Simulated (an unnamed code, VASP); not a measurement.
**Two plane-wave programs on NaCl**

```
Na Cl
1.0
     0.00000    2.83073    2.79361
     2.83073    0.00000    2.79361
     2.83073    2.83073    0.00000
Na Cl
1 1
Direct
  0.00000 0.00000 0.00000
  0.50000 0.50000 0.50000
```

Change from the starting cell: epitaxial_xy strain +1.0%.

Alike in both runs: task single point; functional r2SCAN; k mesh 8 × 8 × 8; no spin polarisation.

|  | VASP | unnamed code |
| --- | --- | --- |
| version | VASP 6.6.1 | unnamed code |
| potentials or method | VASP PAW PBE potentials, release 64 (Na_pv, Cl) | plane waves, PAW |
| plane-wave cutoff (eV) | 520 | 500 |
| occupations | gaussian, width 0.01 eV | fixed |
| valence electrons in the cell | 14 | 16 |

|  | VASP | unnamed code | unnamed code less VASP |
| --- | --- | --- | --- |
| gap on the k mesh at the Fermi level (eV) | 5.93 | 5.90 | -0.023 |
| pressure (GPa) | -0.6 | -0.4 | +0.22 |
| traceless stress, the component that is largest in VASP (GPa) | 0.41 | 0.39 | -0.012 |

VASP's potentials were made for PBE, not for r2SCAN. VASP's potentials hold 14 valence electrons a cell and the unnamed code's 16, so a difference there can come from the potentials and not from the codes.

Run times:

- unnamed code: 2.5 s of wall time on 2 threads of an AMD EPYC 7R13 (Zen 3), started by `dft run input.yaml --threads 2 --pin off --max-ram 29491MiB --backend cpu --events-out ev --progress --plain --runs-dir out`.

Each time is that of a single run on a host shared with other jobs, which can slow it. A time includes anything else that the run computed. The unnamed code was a development build. These times show the scale of the cost.
